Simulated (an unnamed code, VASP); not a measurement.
**Two plane-wave programs on Ti2O**

The input POSCAR:

```
Ti2O
1.0
    2.9193980238      0.0000000000      0.0000000000
   -1.4596990119      2.5282728524      0.0000000000
    0.0000000000      0.0000000000      4.7130000000
Ti O
2 1
Direct
    0.6666666667      0.3333333333      0.2787400000
    0.3333333333      0.6666666667      0.7212600000
    0.0000000000      0.0000000000      0.0000000000
```

The input INCAR.step1:

```
SYSTEM = Ti2O
  ALGO = Normal
  EDIFF = 1E-5
  ENCUT = 660
  GGA = PE
  GGA_COMPAT = .False.
  ISMEAR = 1
  LASPH = .True.
  LCHARG = .False.
  LREAL = .False.
  LWAVE = .True.
  NBANDS = 22
  NELM = 120
  PREC = Accurate
  SIGMA = 0.02
```

INCAR.step2

```
SYSTEM = Ti2O
  ALGO = Normal
  EDIFF = 1E-6
  ENCUT = 660
  GGA_COMPAT = .False.
  ISIF = 2
  ISMEAR = 1
  ISTART = 1
  LASPH = .True.
  LCHARG = .False.
  LMIXTAU = .True.
  LREAL = .False.
  LWAVE = .False.
  METAGGA = R2SCAN
  NBANDS = 22
  NELM = 120
  PREC = Accurate
  SIGMA = 0.02
```

Contents of KPOINTS:

```
k-points
0
Gamma
  18 18 10
  0 0 0
```

Input for the unnamed code:

```yaml
crystal:
  lattice:
    - [2.9193980238, 0.0, 0.0]
    - [-1.4596990119, 2.5282728524, 0.0]
    - [0.0, 0.0, 4.713]
  atoms:
    - { symbol: Ti, position: [0.6666666667, 0.3333333333, 0.27874] }
    - { symbol: Ti, position: [0.3333333333, 0.6666666667, 0.72126] }
    - { symbol: O, position: [0.0, 0.0, 0.0] }
basis:
  ecutwfc: 500
kpoints:
  mp_grid: { grid: [18, 18, 10] }
hamiltonian:
  xc: r2scan
scf:
  occupations: { method: cold, width: 0.02 }
output:
  forces: true
  stress: true
  eigenvalues: true
```

Alike in both runs: task single point; functional r2SCAN; k mesh 18 × 18 × 10; no spin polarisation.

|  | VASP | unnamed code |
| --- | --- | --- |
| version | VASP 6.6.1 | unnamed code |
| potentials or method | VASP PAW PBE potentials, release 64 (Ti_sv, O) | scalar-relativistic, plane waves, PAW |
| plane-wave cutoff (eV) | 660 | 500 |
| occupations | methfessel-paxton of order 1, width 0.02 eV | cold, width 0.02 eV |
| valence electrons in the cell | 30 | 30 |

VASP gave:

```
gap on the k mesh at the Fermi level (eV)                     : none
pressure (GPa)                                                : 10.0
traceless stress, the component that is largest in VASP (GPa) : 5.37
rms of the force components (eV/Å)                            : 0.483
```

Q: What did the unnamed code give for the same quantities?

A: gap on the k mesh at the Fermi level (eV): none; pressure (GPa): 9.0; traceless stress, the component that is largest in VASP (GPa): 5.33; rms of the force components (eV/Å): 0.505.

VASP's potentials were made for PBE, not for r2SCAN. Atom by atom the forces differ by 0.021 eV/Å (rms over components). A gap of «none» marks a metal or a gap that the smearing closes.

Time and hardware:

- unnamed code: 48 s of wall time on 1 thread of an Intel Xeon at 2.5 GHz (Skylake/Cascade Lake), started by `dft run input.yaml --threads 1 --pin off --max-ram 2560MiB --backend cpu --events-out ev --progress --plain --runs-dir out`.

Each run was timed once on a host shared with other jobs, which can slow it. A run may also have computed things that aren't shown. The unnamed code was a development build. These times show the scale of the cost.
